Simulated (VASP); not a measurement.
A run of VASP 6.6.1:

The input POSCAR:

```
ZrTa2C2
1.0
    3.2076393743      0.0000000000      0.0000000000
   -1.6038196872      2.7778971844      0.0000000000
    0.0000000000      0.0000000000      7.7004607709
Zr Ta C
1 2 2
Direct
    0.0000000000      0.0000000000      0.0000000000
    0.3333333333      0.6666666667      0.3334491846
    0.6666666667      0.3333333333      0.6665508154
    0.3333333333      0.6666666667      0.8111561241
    0.6666666667      0.3333333333      0.1888438759
```

File INCAR.step1:

```
PREC     = Accurate       # precision mode
ENCUT    = 520            # plane-wave cutoff, eV
EDIFF    = 1E-6           # SCF threshold, eV
ISMEAR   = 0              # smearing method
SIGMA    = 0.1            # smearing width, eV
LREAL    = F              # projectors in reciprocal space
LASPH    = T              # aspherical terms in the spheres
NELM     = 120            # most SCF steps
ALGO     = Normal         # electronic algorithm
ISIF     = 2              # what is computed and relaxed
LWAVE    = F              # write WAVECAR
LCHARG   = T              # write CHGCAR
LMAXMIX  = 4              # l up to which the mixer works
GGA      = PE             # functional
NBANDS   = 29             # bands
GGA_COMPAT= F            
NEDOS    = 2001           # points of the DOS
LORBIT   = 11             # projections on sites
```

File KPOINTS.step1:

```
Automatic mesh
0
Gamma
  12 12 6
```

INCAR.step2

```
PREC     = Accurate       # precision mode
ENCUT    = 520            # plane-wave cutoff, eV
EDIFF    = 1E-6           # SCF threshold, eV
ISMEAR   = -5             # smearing method
SIGMA    = 0.1            # smearing width, eV
LREAL    = F              # projectors in reciprocal space
LASPH    = T              # aspherical terms in the spheres
NELM     = 120            # most SCF steps
ALGO     = Normal         # electronic algorithm
ISIF     = 2              # what is computed and relaxed
LWAVE    = F              # write WAVECAR
LCHARG   = F              # write CHGCAR
LMAXMIX  = 4              # l up to which the mixer works
GGA      = PE             # functional
LORBIT   = 11             # projections on sites
NEDOS    = 1001           # points of the DOS
ICHARG   = 11             # starting density
GGA_COMPAT= F
```

Contents of KPOINTS.step2:

```
Automatic mesh
0
Gamma
  18 18 9
```

Potentials or basis: VASP PAW PBE potentials, release 64 (Zr_sv, Ta_pv, C).

Command:

```console
$ cat potpaw_PBE.64/Zr_sv/POTCAR potpaw_PBE.64/Ta_pv/POTCAR potpaw_PBE.64/C/POTCAR > POTCAR
$ cp INCAR.step1 INCAR
$ cp KPOINTS.step1 KPOINTS
$ mpirun -np 1 vasp_std > vasp.out
$ cp INCAR.step2 INCAR
$ cp KPOINTS.step2 KPOINTS
$ mpirun -np 1 vasp_std > vasp.out
```

Hardware: 1 thread of Oxide Virtual Turin-like Processor (shared host).

**Question.** Estimate the wall time of this run.

**Answer.** Wall time 8.8 min on 1 thread of Oxide Virtual Turin-like Processor, on a shared host, peak memory 0.53 GiB. Counts: k points 293.
